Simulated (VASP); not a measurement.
The system is CdH.

```xyz
2
Lattice="1.6674 0.9627 2.3956 -1.6674 0.9627 2.3956 0.0000 -1.9254 2.3956" Properties=species:S:1:pos:R:3 pbc="T T T"
Cd    0.0000    0.0000    0.0000
H     0.0000    0.0000    3.5933
```

```yaml
Program: VASP 6.6.1
Task: relaxation of cell and atoms
Functional: PBE
Potentials_or_basis: VASP PAW PBE potentials, release 64 (Cd, H)
Cutoff: 600 eV
k_mesh: 6 × 6 × 6
Occupations: gaussian, width 0.1 eV
Spin: no spin polarisation
```

At the start: pressure 14.0 GPa; volume 11.54 Å³/atom.

**Question.** How do energy, volume and symmetry change on relaxing?

**Answer.** Over 12 steps the energy falls by 106.7 meV/atom and the volume is 13.86 Å³/atom (+20.1 %); space group R-3m (No. 166, to 0.1 Å) before and after.

Step by step:
| step | energy change (eV) | largest force (eV/Å) | pressure (GPa) | volume (Å³) |
| --- | --- | --- | --- | --- |
| 1 | 0.0000 | 0.0000 | 14.01 | 23.07 |
| 2 | -0.1642 | 0.0000 | 1.93 | 26.61 |
| 3 | -0.1707 | 0.0000 | -0.74 | 28.06 |
| 4 | -0.1713 | 0.0000 | -0.30 | 27.75 |
| 5 | -0.1713 | 0.0000 | -0.13 | 27.65 |
| 6 | -0.1747 | 0.0000 | 0.04 | 27.62 |
| 7 | -0.1911 | 0.0000 | 0.24 | 27.52 |
| 8 | -0.2114 | 0.0000 | 0.80 | 27.25 |
| 9 | -0.2117 | 0.0000 | 0.99 | 27.17 |
| 10 | -0.2094 | 0.0000 | -0.77 | 28.17 |
| 11 | -0.2127 | 0.0000 | 0.35 | 27.51 |
| 12 | -0.2133 | 0.0000 | -0.02 | 27.72 |

Final structure:
```
Cd H
1.0
     1.86661    1.07769    2.29636
    -1.86661    1.07769    2.29636
     0.00000   -2.15538    2.29636
Cd H
1 1
Direct
  0.00000 0.00000 0.00000
  0.50000 0.50000 0.50000
```

Caveat: the k points lie up to 0.36 Å⁻¹ apart in the final cell, too coarse for converged energies and pressures of a metal; the volume moved by over 15 % at a fixed basis, so the end points are rough; an odd number of electrons without spin polarisation forces a metal; a magnetic or distorted state may lie lower.

Timing: the PBE cell relaxation behind this (2 atoms in its input) needed 2.1 min of wall time on one MPI rank of virtual AMD Turin. Command: `mpirun -np 1 vasp_std > vasp.out`. The host was shared, so the time is rough.
